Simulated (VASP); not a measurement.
CdSb2O4:

```xyz
7
Lattice="3.4851 0.0000 0.0000 -0.0107 5.9716 0.0000 -1.7256 -1.4421 5.5794" Properties=species:S:1:pos:R:3 pbc="T T T"
Cd   -0.0054    2.9858    0.0000
Sb    1.7425    3.7882    2.9994
Sb    0.0062    0.7412    2.5800
O     1.7514   -0.1035    3.8879
O     0.0063    2.5534    4.1406
O    -0.0027    4.6330    1.6915
O     1.7424    1.9760    1.4388
```

The cell was generated, and may not be a known phase.

- Program: VASP 6.6.1
- Task: relaxation of cell and atoms
- Functional: PBE
- Potentials or basis: VASP PAW PBE potentials, release 64 (Cd, Sb, O)
- Cutoff: 800 eV
- k mesh: 4 × 2 × 2
- Occupations: gaussian, width 0.15 eV
- Spin: no spin polarisation

At the start: pressure -1.1 GPa; volume 16.59 Å³/atom.

Where does the relaxation end?

Over 32 steps the energy falls by 269.1 meV/atom and the volume is 17.20 Å³/atom (+3.7 %); space group C2/m (No. 12, to 0.1 Å) before and after.

The path:
```
step  energy change (eV)  largest force (eV/Å)  pressure (GPa)  volume (Å³)
   1              0.0000                0.8637           -1.05       116.12
   2             -0.2192                1.0827            0.87       114.27
   3             -0.6572                1.2845            9.91       108.66
   4             -0.7129                1.2471            9.96       108.88
   5             -0.8570                1.2434           10.31       109.55
   6             -1.0094                2.0664           12.04       110.81
   7             -1.2141                1.6458            8.96       113.31
   8             -1.5648                0.8400            1.42       121.00
   9             -1.6108                0.9565           -1.36       124.70
  10             -1.6121                0.9748           -1.79       125.33
  11             -1.6566                0.8410           -1.58       125.71
  12             -1.7546                0.3779           -0.82       126.83
  13             -1.7553                0.9210            1.41       129.03
  14             -1.7910                0.4787            0.13       127.88
  15             -1.8108                0.2999           -0.43       128.24
  16             -1.8172                0.3364           -0.91       128.57
  17             -1.8298                0.2242           -0.26       127.70
  18             -1.8335                0.2076            0.32       126.94
  19             -1.8398                0.0905           -0.14       126.98
  20             -1.8417                0.1504           -0.58       127.02
  21             -1.8471                0.1344           -0.31       126.32
  22             -1.8507                0.2210            0.18       125.12
  23             -1.8550                0.0740           -0.17       124.82
  24             -1.8557                0.1038           -0.41       124.61
  25             -1.8592                0.0749           -0.25       124.08
  26             -1.8636                0.1020            0.15       122.74
  27             -1.8667                0.1040            0.00       122.68
  28             -1.8710                0.1904           -0.43       122.49
  29             -1.8730                0.1809           -0.35       122.29
  30             -1.8778                0.1592           -0.10       121.68
  31             -1.8806                0.1585            0.43       120.46
  32             -1.8834                0.0578            0.08       120.42
```

Final structure:
```
CELL_PARAMETERS angstrom
3.37702 0.00620 -0.00487
-0.00042 6.84055 -0.32805
-1.68266 -1.92342 5.30727
ATOMIC_POSITIONS crystal
Cd 0.00000 0.50000 0.00000
Sb 0.78386 0.75924 0.56512
Sb 0.21614 0.24076 0.43488
O 0.81388 0.18763 0.62782
O 0.35964 0.53158 0.72215
O 0.18612 0.81237 0.37218
O 0.64036 0.46842 0.27785
```

Caveat: the k points lie up to 0.60 Å⁻¹ apart in the final cell; the relaxation stopped at a loose force limit of 0.08 eV/Å, so its end isn't a converged minimum.

Run time: the PBE cell relaxation behind this (7 atoms in its input) needed 10 min of wall time on 4 MPI ranks of Intel Xeon Platinum 8488C (Sapphire Rapids). Launch command: `mpirun -np 4 vasp_std > vasp.out`. The host was shared, so the time is rough.
